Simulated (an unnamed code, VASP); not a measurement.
**Two plane-wave programs on Te2Mo**

```
Mo Te
1.0
     3.66820    0.00000    0.00000
    -1.83410    3.17676    0.00000
     0.00000    0.00000   31.53418
Mo Te
1 2
Direct
  0.33333 0.66667 0.28540
  0.66667 0.33333 0.34100
  0.66667 0.33333 0.22981
```

Change from the starting cell: hydrostatic strain +3.0%.

Alike in both runs: task single point; functional HSE06; k mesh 6 × 6 × 1; no spin polarisation.

|  | VASP | unnamed code |
| --- | --- | --- |
| version | VASP 6.6.1 | unnamed code |
| potentials or method | VASP PAW PBE potentials, release 64 (Mo_sv, Te) | plane waves, PAW |
| plane-wave cutoff (eV) | 520 | 420 |
| occupations | gaussian, width 0.01 eV | fixed |
| valence electrons in the cell | 26 | 46 |

The unnamed code gave:

- gap on the k mesh at the Fermi level (eV): 1.19
- rms of the force components (eV/Å): 0.125

Question: Which values does VASP return?

Answer: gap on the k mesh at the Fermi level (eV): 1.19; rms of the force components (eV/Å): 0.134.

Atom by atom the forces differ by 0.009 eV/Å (rms over components). VASP's potentials hold 26 valence electrons a cell and the unnamed code's 46, so a difference there can come from the potentials and not from the codes. The unnamed code's warnings: stress exchange threshold loose, stress scf threshold loose.

Spin-orbit coupling is off throughout.

How long it took:

- unnamed code: 182 s of wall time on 1 NVIDIA H100 GPU, with 2 threads of an AMD EPYC 7R13 (Zen 3).

Each run was timed once on a host shared with other jobs, which can slow it. A run may also have computed things that aren't shown. The unnamed code was a development build.
